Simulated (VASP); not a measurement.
Runs of VASP 6.6.1 on BN. The structure is that of space group F-43m (No. 216), or close to it. The cells are those of the table. 

```tsv
task	level	cell	cutoff (eV)	gap on the mesh (eV)	pressure (GPa)
single point	PBEsol	a = 2.522 Å, angles 60.0°, 2 atoms	600	4.43	14.0
single point	r2SCAN	a = 2.556 Å, angles 60.0°, 2 atoms	660	5.08	(a)
single point	PBEsol	a = 2.556 Å, angles 60.0°, 2 atoms	600	4.38	-2.6
electric field gradients	PBEsol	a = 2.556 Å, angles 60.0°, 2 atoms	520	4.38	-2.4
electric field gradients	PBEsol	a = 2.522 Å, angles 60.0°, 2 atoms	520	4.43	(b)
```

Alike in all rows: potentials or basis VASP PAW PBE potentials, release 64 (B, N); no spin polarisation; k mesh 11 × 11 × 11; smearing fermi-dirac 0.02 eV.

Question: Estimate the missing entries.

Answer: (a) -0.5; (b) 14.3.

Caveats: the PAW data sets were made with another functional, which shifts forces and pressure a little; an odd mesh through Γ misses points on the zone boundary, where band edges can lie; the cell stands under pressure (at least some runs).

Timing: 5 timed runs behind this (inputs of 2 atoms) took 10 to 48 s of wall time each (median 13 s), on one MPI rank of Intel Xeon 8259CL. For example: PBEsol single point (2 runs), 10 to 12 s each; r2SCAN single point, 48 s. This isn't a like-for-like benchmark. The hosts were shared with other jobs.
